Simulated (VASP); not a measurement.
# CuI (P4/nmm) in VASP: notebook, part 2 of 2

VASP 6.6.1.

### Step 3. Vibrations by perturbation theory, PBEsol

This run uses another cell than the first one, of 25.97 Å³/atom.

INCAR reads:

```
ALGO     = Normal         # electronic algorithm
EDIFF    = 1E-8           # SCF threshold, eV
ENCUT    = 520            # plane-wave cutoff, eV
GGA      = PS             # functional
IBRION   = 8              # ionic algorithm
ISIF     = 2              # what is computed and relaxed
ISMEAR   = 0              # smearing method
LASPH    = T              # aspherical terms in the spheres
LCHARG   = T              # write CHGCAR
LREAL    = F              # projectors in reciprocal space
LWAVE    = F              # write WAVECAR
NELM     = 100            # most SCF steps
NSW      = 1              # ionic steps
PREC     = Accurate       # precision mode
SIGMA    = 0.01           # smearing width, eV
```

KPOINTS reads:

```
k-points
0
Gamma
  6 6 4
```

POSCAR reads:

```
CuI
1.0
    4.0056272261      0.0000000000      0.0000000000
    0.0000000000      4.0056272261      0.0000000000
    0.0000000000      0.0000000000      6.4736412188
Cu I
2 2
Direct
    0.0000000000      0.0000000000      0.0000000000
    0.5000000000      0.5000000000      0.0000000000
    0.0000000000      0.5000000000      0.2614622561
    0.5000000000      0.0000000000      0.7385377439
```

Potentials or basis: VASP PAW PBE potentials, release 64 (Cu, I).

Started as:

```console
$ cat potpaw_PBE.64/Cu/POTCAR potpaw_PBE.64/I/POTCAR > POTCAR
$ mpirun -np 1 vasp_std > vasp.out
```

OUTCAR:

```text
EDIFF = 1E-8
   ENCUT = 520
   GGA = PS
   IBRION = 8
   ISIF = 2
   ISMEAR = 0
   LASPH = T
   LREAL = F
   NELM = 100
   NSW = 1
   PREC = Accurate

 ion  position               nearest neighbor table
   1  0.000  0.000  0.000-   3 2.62   4 2.62   3 2.62   4 2.62
   2  0.500  0.500  0.000-   3 2.62   4 2.62   4 2.62   3 2.62
   3  0.000  0.500  0.261-   1 2.62   2 2.62   1 2.62   2 2.62
   4  0.500  0.000  0.739-   1 2.62   2 2.62   2 2.62   1 2.62

  LATTYP: Found a simple tetragonal cell.
 ALAT       =     4.0056272261
 C/A-ratio  =     1.6161367130

  Lattice vectors:

 A1 = (   4.0056272261,   0.0000000000,   0.0000000000)
 A2 = (   0.0000000000,   4.0056272261,   0.0000000000)
 A3 = (   0.0000000000,   0.0000000000,   6.4736412188)

Analysis of symmetry for initial positions (statically):
=====================================================================
 Subroutine PRICEL returns:
 Original cell was already a primitive cell.

 Routine SETGRP: Setting up the symmetry group for a
 simple tetragonal supercell.

 Subroutine GETGRP returns: Found 16 space group operations
 (whereof  8 operations were pure point group operations)
 out of a pool of 16 trial point group operations.

The static configuration has the point symmetry D_2d.
 The point group associated with its full space group is D_4h.

Analysis of symmetry for dynamics (positions and initial velocities):
=====================================================================
 Subroutine PRICEL returns:
 Original cell was already a primitive cell.

 Routine SETGRP: Setting up the symmetry group for a
 simple tetragonal supercell.

 Subroutine GETGRP returns: Found 16 space group operations
 (whereof  8 operations were pure point group operations)
 out of a pool of 16 trial point group operations.

The dynamic configuration has the point symmetry D_2d.
 The point group associated with its full space group is D_4h.

 Subroutine INISYM returns: Found 16 space group operations
 (whereof  8 operations are pure point group operations),
 and found     1 'primitive' translations

----------------------------------------------------------------------------------------

                                     Primitive cell

  volume of cell :     103.8699

  direct lattice vectors                    reciprocal lattice vectors
     4.005627226  0.000000000  0.000000000     0.249648792  0.000000000  0.000000000
     0.000000000  4.005627226  0.000000000     0.000000000  0.249648792  0.000000000
     0.000000000  0.000000000  6.473641219     0.000000000  0.000000000  0.154472571

  length of vectors
[... 758 lines left out ...]
  energy-cutoff  :      520.00
  volume of cell :      103.87
      direct lattice vectors                 reciprocal lattice vectors
     4.005627226  0.000000000  0.000000000     0.249648792  0.000000000  0.000000000
     0.000000000  4.005627226  0.000000000     0.000000000  0.249648792  0.000000000
     0.000000000  0.000000000  6.473641219     0.000000000  0.000000000  0.154472571

 POSITION                                       TOTAL-FORCE (eV/Angst)
 -----------------------------------------------------------------------------------
      0.00000      0.00000      0.00000        -0.000000     -0.000000      0.000000
      2.00281      2.00281      0.00000        -0.000000      0.000000      0.000000
      0.00000      2.00281      1.69261         0.000000      0.000000      0.022917
      2.00281      0.00000      4.78103         0.000000      0.000000     -0.022917
 -----------------------------------------------------------------------------------
    total drift:                                0.000000      0.000000     -0.000000

  FREE ENERGIE OF THE ION-ELECTRON SYSTEM (eV)
  ---------------------------------------------------
  free  energy   TOTEN  =       -12.6439800307 eV

  energy  without entropy=      -12.6439800307  energy(sigma->0) =      -12.64398003

[... ionic steps 2 to 9 ...]

--------------------------------------- Ionic step       10  -------------------------------------------

------------------------ aborting loop because EDIFF is reached ----------------------------------------

[... ionic steps 11 to 11 ...]

--------------------------------------- Ionic step       12  -------------------------------------------

 Free energy of the ion-electron system (eV)
  ---------------------------------------------------
  ---------------------------------------------------
  free energy    TOTEN  =        -0.09613810 eV

  energy without entropy =       -0.09613810

------------------------ aborting loop because EDIFF is reached ----------------------------------------

 INTERNAL STRAIN TENSOR  FOR ION    3  DIRECTION 3   (eV/Angst):
 -----------------------------------------------------------------------------
    -7.91561  0.00000  0.00000
     0.00000 -7.91561  0.00000
     0.00000  0.00000-12.47249

 INTERNAL STRAIN TENSOR FOR ION    4 for displacements in x,y,z  (eV/Angst):
          X           Y           Z          XY          YZ          ZX
  --------------------------------------------------------------------------------
  x     0.00000     0.00000     0.00000     0.00000     0.00000     5.85714
  y     0.00000     0.00000     0.00000     0.00000     4.98647     0.00000
  z     7.91561     7.91561    12.47249     0.00000     0.00000     0.00000

 SECOND DERIVATIVES (NOT SYMMETRIZED)
 ------------------------------------
               1X          1Y          1Z          2X          2Y          2Z          3X          3Y          3Z          4X          4Y          4Z
  1X    -1.863925    0.000000    0.000000    0.315543    0.000000    0.000000   -0.579834    0.000000    0.000000    2.128216    0.000000    0.000000
  1Y     0.000000   -1.863925    0.000000    0.000000    0.315543    0.000000    0.000000    2.128216    0.000000    0.000000   -0.579834    0.000000
  1Z     0.000000    0.000000   -3.543048    0.000000    0.000000   -0.492632    0.000000    0.000000    2.017840    0.000000    0.000000    2.017840
  2X     0.315543    0.000000    0.000000   -1.863925    0.000000    0.000000    2.128216    0.000000    0.000000   -0.579834    0.000000    0.000000
  2Y     0.000000    0.315543    0.000000    0.000000   -1.863925    0.000000    0.000000   -0.579834    0.000000    0.000000    2.128216    0.000000
  2Z     0.000000    0.000000   -0.492632    0.000000    0.000000   -3.543048    0.000000    0.000000    2.017840    0.000000    0.000000    2.017840
  3X    -0.594891    0.000000    0.000000    2.140055    0.000000    0.000000   -2.588436    0.000000    0.000000    1.043272    0.000000    0.000000
  3Y     0.000000    2.140055    0.000000    0.000000   -0.594891    0.000000    0.000000   -2.588436    0.000000    0.000000    1.043272    0.000000
  3Z     0.000000    0.000000    2.032638    0.000000    0.000000    2.032638    0.000000    0.000000   -6.037550    0.000000    0.000000    1.972275
  4X     2.140055    0.000000    0.000000   -0.594891    0.000000    0.000000    1.043272    0.000000    0.000000   -2.588436    0.000000    0.000000
  4Y     0.000000   -0.594891    0.000000    0.000000    2.140055    0.000000    0.000000    1.043272    0.000000    0.000000   -2.588436    0.000000
  4Z     0.000000    0.000000    2.032638    0.000000    0.000000    2.032638    0.000000    0.000000    1.972275    0.000000    0.000000   -6.037550

 Eigenvectors and eigenvalues of the dynamical matrix
 ----------------------------------------------------

   1 f  =    4.832247 THz    30.361905 2PiTHz  161.186419 cm-1    19.984560 meV
             X         Y         Z           dx          dy          dz
      0.000000  0.000000  0.000000    -0.000000    0.000000   -0.576502
      2.002814  2.002814  0.000000     0.000000   -0.000000   -0.576502
      0.000000  2.002814  1.692613    -0.000000   -0.000000    0.409445
      2.002814  0.000000  4.781028     0.000000    0.000000    0.409445
[... 71 lines left out ...]
  12 f/i=    0.008334 THz     0.052364 2PiTHz    0.277994 cm-1     0.034467 meV
             X         Y         Z           dx          dy          dz
      0.000000  0.000000  0.000000     0.000000    0.000000   -0.409445
      2.002814  2.002814  0.000000     0.000000    0.000000   -0.409445
      0.000000  2.002814  1.692613     0.000000    0.000000   -0.576502
      2.002814  0.000000  4.781028     0.000000    0.000000   -0.576502

--------------------------------------------------------------------------------------------------------

 ELASTIC MODULI CONTR FROM IONIC RELAXATION (kBar)
 Direction    XX          YY          ZZ          XY          YZ          ZX
 --------------------------------------------------------------------------------
 XX        -370.2630   -112.3804   -380.2466      0.0000      0.0000      0.0000
 YY        -112.3804   -370.2630   -380.2466      0.0000      0.0000     -0.0000
 ZZ        -380.2466   -380.2466   -599.1485      0.0000      0.0000     -0.0000
 XY           0.0000      0.0000      0.0000      0.0000      0.0000      0.0000
 YZ           0.0000      0.0000      0.0000      0.0000   -262.7083     -0.0000
 ZX           0.0000     -0.0000     -0.0000      0.0000     -0.0000   -310.0712
 --------------------------------------------------------------------------------
```

Wall time 5.3 min (1 thread of Intel Xeon 6975P-C (Granite Rapids), shared host); peak memory 0.52 GiB.

Results:

```yaml
Highest_phonon_frequency_at_Γ_LO-TO_splitting_left_out: 161 cm⁻¹
```

Phonon frequencies in cm⁻¹ (negative: imaginary):
```csv
q point,frequencies
"(0.000, 0.000, 0.000)",0 0 0 17 17 100 100 114 130 130 131 161
```

Caveat: the PAW data sets were made with another functional, which shifts forces and pressure a little; spin-orbit coupling is left out, which moves the levels of the heavy elements; this functional lacks dispersion, which binds layers or chains, so the pressure and a relaxed spacing across them are unreliable.
